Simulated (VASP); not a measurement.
## SiGe: single point with PBE

The system is SiGe.

```
Ge Si
1.0
     3.68624    0.00000    0.00000
    -1.84312    3.19238    0.00000
     0.00000    0.00000    6.13068
Ge Si
2 2
Direct
  0.00000 0.00000 0.00000
  0.00000 0.00000 0.50000
  0.33333 0.66667 0.25000
  0.66667 0.33333 0.75000
```

```
Program             : VASP 6.6.1
Task                : single point
Functional          : PBE
Potentials or basis : VASP PAW PBE potentials, release 64 (Ge_d, Si)
Cutoff              : 520 eV
k mesh              : 6 × 6 × 4, shifted
Occupations         : fermi-dirac, width 0.02 eV
Spin                : no spin polarisation
```

The pressure is 2.9 GPa. The band gap on the k mesh is zero (bands 18 and 19 overlap by 3.38 eV).

Stress tensor (GPa, compression positive):
```
0.84 0.00 0.00
0.00 0.84 0.00
0.00 0.00 6.94
```

Levels at points of the mesh, in eV from the Fermi level:
```csv
k point,band 13,band 14,band 15,band 16,band 17,band 18,band 19,band 20,band 21,band 22
"(0.00, 0.00, 0.12)",-8.12,-0.39,-0.29,-0.29,1.29,1.34,1.34,3.05,3.05,3.20
```

Wall time 15 s on 1 thread of Intel(R) Xeon(R) 6975P-C (Granite Rapids) (shared host), peak memory 0.18 GiB.
